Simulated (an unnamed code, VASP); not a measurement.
# Two plane-wave programs on ZnO

```
CELL_PARAMETERS angstrom
5.21411 0.00000 0.00000
0.00000 5.59462 0.00000
0.00000 0.00000 19.84509
ATOMIC_POSITIONS crystal
Zn 0.47781 0.12311 0.39114
Zn 0.97781 0.87689 0.39114
Zn 0.50569 0.65609 0.45554
Zn 0.00569 0.34391 0.45554
Zn 0.50569 0.15609 0.54446
Zn 0.00569 0.84391 0.54446
Zn 0.47781 0.62311 0.60886
Zn 0.97781 0.37689 0.60886
O 0.63009 0.82419 0.37701
O 0.13009 0.17581 0.37701
O 0.62839 0.32565 0.45999
O 0.12839 0.67435 0.45999
O 0.62839 0.82565 0.54001
O 0.12839 0.17435 0.54001
O 0.63009 0.32419 0.62299
O 0.13009 0.67581 0.62299
```

Alike in both runs: functional PBEsol; k mesh 5 × 5 × 1; occupations gaussian, width 0.05 eV; no spin polarisation.

The unnamed code relaxed the structure, and its values are those at the end. VASP's run is a single point on that final structure, the one shown.

|  | VASP | unnamed code |
| --- | --- | --- |
| version | VASP 6.6.1 | unnamed code |
| potentials or method | VASP PAW PBE potentials, release 64 (Zn, O) | scalar-relativistic, plane waves, PAW |
| plane-wave cutoff (eV) | 520 | 420 |
| valence electrons in the cell | 144 | 144 |

|  | VASP | unnamed code | unnamed code less VASP |
| --- | --- | --- | --- |
| gap on the k mesh at the Fermi level (eV) | 1.47 | 1.48 | +0.009 |
| least direct gap on the mesh (eV) | 1.47 | 1.48 | +0.008 |
| rms of the force components (eV/Å) | 0.039 | 0.010 | -0.0291 |

VASP's potentials were made for PBE, not for PBEsol.

Cost of the runs:

- unnamed code: 173 s of wall time on 2 threads of an Arm Neoverse V1, started by `dft run input.yaml --threads 2 --pin off --max-ram 5120MiB --backend cpu --events-out ev --progress --plain --runs-dir out`.

Each run was timed once on a shared host, so it is rough. The unnamed code's time covers its whole relaxation, of 6 steps. The unnamed code was a development build. These times show the scale of the cost.
